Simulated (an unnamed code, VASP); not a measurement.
## CdS: VASP beside the unnamed code

File POSCAR:

```
CdS
1.0
    4.4521812696      0.0000000000      0.0000000000
   -2.2260906348      3.8557020818      0.0000000000
    0.0000000000      0.0000000000      5.8050339926
Cd S
2 2
Direct
    0.3333333333      0.6666666667      0.2500000000
    0.6666666667      0.3333333333      0.7500000000
    0.6666666667      0.3333333333      0.2500000000
    0.3333333333      0.6666666667      0.7500000000
```

INCAR.step1

```
SYSTEM = CdS
  ALGO = Normal
  EDIFF = 1E-4
  ENCUT = 520
  GGA = PE
  ISMEAR = 0
  LASPH = .TRUE.
  LCHARG = .FALSE.
  LREAL = .FALSE.
  LWAVE = .TRUE.
  NBANDS = 26
  NELM = 80
  PREC = Accurate
  SIGMA = 0.01
```

The input INCAR.step2:

```
SYSTEM = CdS
  ALGO = Normal
  EDIFF = 1E-7
  ENCUT = 520
  ISIF = 2
  ISMEAR = 0
  ISTART = 1
  LASPH = .TRUE.
  LCHARG = .FALSE.
  LMIXTAU = .TRUE.
  LREAL = .FALSE.
  LWAVE = .FALSE.
  METAGGA = R2SCAN
  NBANDS = 26
  NELM = 80
  PREC = Accurate
  SIGMA = 0.01
```

Contents of KPOINTS:

```
k-points
0
G
  6 6 4
  0 0 0
```

Input for the unnamed code:

```yaml
crystal:
  lattice:
    - [4.4521812696, 0.0, 0.0]
    - [-2.2260906348, 3.8557020818, 0.0]
    - [0.0, 0.0, 5.8050339926]
  atoms:
    - { symbol: Cd, position: [0.3333333333, 0.6666666667, 0.25] }
    - { symbol: Cd, position: [0.6666666667, 0.3333333333, 0.75] }
    - { symbol: S, position: [0.6666666667, 0.3333333333, 0.25] }
    - { symbol: S, position: [0.3333333333, 0.6666666667, 0.75] }
kpoints:
  mp_grid: { grid: [6, 6, 4] }
hamiltonian:
  xc: r2scan
scf:
  occupations: { method: fixed }
  n_extra_bands: 5
output:
  forces: true
  stress: true
  eigenvalues: true
```

Alike in both runs: task single point; functional r2SCAN; k mesh 6 × 6 × 4; no spin polarisation.

|  | VASP | unnamed code |
| --- | --- | --- |
| version | VASP 6.6.1 | unnamed code |
| potentials or method | VASP PAW PBE potentials, release 64 (Cd, S) | plane waves, PAW |
| plane-wave cutoff (eV) | 520 | 500 |
| occupations | gaussian, width 0.01 eV | fixed |
| valence electrons in the cell | 36 | 52 |

|  | VASP | unnamed code | unnamed code less VASP |
| --- | --- | --- | --- |
| gap on the k mesh at the Fermi level (eV) | 1.43 | 1.45 | +0.019 |
| pressure (GPa) | -1.5 | -1.8 | -0.32 |
| traceless stress, the component that is largest in VASP (GPa) | 0.24 | 0.28 | +0.036 |

VASP's potentials were made for PBE, not for r2SCAN. VASP's potentials hold 36 valence electrons a cell and the unnamed code's 52, so a difference there can come from the potentials and not from the codes.

Cost of the runs:

|  | VASP | unnamed code |
| --- | --- | --- |
| wall time | not given | 5.3 s |
| run on | 1 core | 2 threads |
| processor | Intel Xeon Platinum 8259CL (Skylake/Cascade Lake) | Arm Neoverse V1 |
| launch command | `mpirun -np 1 vasp_std > vasp.out` | `dft run input.yaml --threads 2 --pin off --max-ram 2764MiB --backend cpu --events-out ev --progress --plain --runs-dir out` |

Each time is that of a single run on a host shared with other jobs, which can slow it. A time includes anything else that the run computed. The unnamed code was a development build.
